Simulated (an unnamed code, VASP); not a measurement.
## One calculation of InSb, two programs

File INCAR:

```
SYSTEM = InSb
PREC = Accurate
ENCUT = 450
EDIFF = 1E-7
ISMEAR = 0
SIGMA = 0.1
LREAL = .False.
LASPH = .True.
NELM = 120
ALGO = Normal
ISIF = 2
LWAVE = .False.
LCHARG = .False.
IBRION = 2
NSW = 60
EDIFFG = -0.002
GGA_COMPAT = .False.
NELMIN = 4
```

File KPOINTS:

```
Automatic mesh
0
Gamma
  9 9 9
  0 0 0
```

File POSCAR:

```
InSb
1.0
   -0.0268761429      3.2063238427      3.2063238427
    3.2063238427     -0.0268761429      3.2063238427
    3.2063238427      3.2063238427     -0.0268761429
In Sb
1 1
Direct
    0.0000000000      0.0000000000      0.0000000000
    0.2500000000      0.2500000000      0.2500000000
```

Input for the unnamed code:

```yaml
crystal:
  lattice:
    - [-0.0268761429, 3.2063238427, 3.2063238427]
    - [3.2063238427, -0.0268761429, 3.2063238427]
    - [3.2063238427, 3.2063238427, -0.0268761429]
  atoms:
    - { symbol: In, position: [0.0, 0.0, 0.0] }
    - { symbol: Sb, position: [0.25, 0.25, 0.25] }
basis:
  ecutwfc: 420
kpoints:
  mp_grid: { grid: [9, 9, 9] }
hamiltonian:
  xc: lda
  pseudopotentials: { kind: paw }
scf:
  occupations: { method: gaussian, width: 0.1 }
output:
  forces: true
  stress: true
  eigenvalues: true
relax:
  adjacent_minimum: "off"
  f_tol: 0.002
  max_steps: 40
```

Change from the starting cell: strained cell.

Alike in both runs: task relaxation of the atoms; functional LDA; k mesh 9 × 9 × 9; occupations gaussian, width 0.1 eV; no spin polarisation.

|  | VASP | unnamed code |
| --- | --- | --- |
| version | VASP 6.6.1 | unnamed code |
| potentials or method | VASP PAW LDA potentials, release 64 (In_d, Sb), cutoff 450 eV | scalar-relativistic, plane waves, PAW |
| valence electrons in the cell | 18 | 28 |

|  | VASP | unnamed code | unnamed code less VASP |
| --- | --- | --- | --- |
| gap on the k mesh at the Fermi level, each at its own relaxed structure (eV) | 0.09 | 0.09 | -0.003 |

LDA's correlation is that of Perdew and Zunger in VASP and of Perdew and Wang (1992) in the unnamed code. VASP's potentials hold 18 valence electrons a cell and the unnamed code's 28, so a difference there can come from the potentials and not from the codes. The unnamed code's warnings: stress scf threshold loose.

Neither program's run includes spin-orbit coupling.

Time and hardware:

|  | unnamed code | VASP |
| --- | --- | --- |
| wall time | 4.7 s | not given |
| run on | 4 threads | 1 core |
| processor | Intel Xeon 6975P-C (Granite Rapids) | AMD EPYC 7R13 (Zen 3) |
| launch command | `dft run input.yaml --threads 4 --pin off --max-ram 8192MiB --backend cpu --events-out ev --progress --plain --runs-dir out` | `mpirun -np 1 vasp_std > vasp.out` |

Each run was timed once on a host shared with other jobs, which can slow it. The unnamed code's time covers its whole relaxation, of 4 steps. The unnamed code was a development build. These times show the scale of the cost.
